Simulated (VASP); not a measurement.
Set up this calculation in VASP 6.6.1, as the native input.

```yaml
Task: relaxation of cell and atoms
Functional: PBE
Potentials_or_basis: VASP PAW PBE potentials, release 64 (As, Se)
Cutoff: 500 eV
k_mesh: 4 × 4 × 4
Occupations: gaussian, width 0.2 eV
Spin: no spin polarisation
Dipole_correction: no
Further_INCAR_settings: ALGO = Normal; EDIFF = 1e-07; IBRION = 2; EDIFFG = -0.08; NSW = 36; ISIF = 3
```

The structure of As3Se lies in POSCAR:

```
As3Se
1.0
    4.5462502100      0.0000000000      0.0000000000
    0.0000000000      4.5462502100      0.0000000000
    0.0000000000      0.0000000000      4.5462502100
As Se
3 1
Direct
    0.0000000000      0.5000000000      0.5000000000
    0.5000000000      0.0000000000      0.5000000000
    0.5000000000      0.5000000000      0.0000000000
    0.0000000000      0.0000000000      0.0000000000
```

The cell was generated, and may not be a known phase.

These files were run (other wordings do the same):

INCAR

```
PREC = Accurate ; ENCUT = 500
EDIFF = 1E-7 ; ISMEAR = 0
SIGMA = 0.2 ; LREAL = False
LASPH = True ; NELM = 120
ALGO = Normal ; ISIF = 3
LWAVE = False ; LCHARG = False
GGA = PE ; IBRION = 2
NSW = 36 ; EDIFFG = -0.08
GGA_COMPAT = False ; NELMIN = 4
```

KPOINTS

```
Automatic mesh
0
Gamma
  4 4 4
```

Potentials or basis: VASP PAW PBE potentials, release 64 (As, Se).

Launch:

```bash
$ cat potpaw_PBE.64/As/POTCAR potpaw_PBE.64/Se/POTCAR > POTCAR
$ mpirun -np 1 vasp_std > vasp.out
```

It gave:

```yaml
Relaxed_volume: 19.68 Å³/atom
Relaxed_cell: a = 4.286 Å, b = 4.286 Å, c = 4.286 Å, α = 90.00°, β = 90.00°, γ = 90.00°
Space_group_after_relaxing_to_0.1_Å: Pm-3m (No. 221)
Energy_gained_by_relaxing: 121.8 meV/atom
Ionic_steps: 3
Pressure_after_relaxing: 0.0 GPa
Band_gap_on_the_k_mesh: zero (an odd number of electrons rules out a gap without spin polarisation)
```

Caveat: the volume moved by over 15 % at a fixed basis, so the end points are rough; an odd number of electrons without spin polarisation forces a metal; a magnetic or distorted state may lie lower.

Wall time 43 s on 1 thread of Intel Xeon 8481C (shared host), peak memory 0.21 GiB.
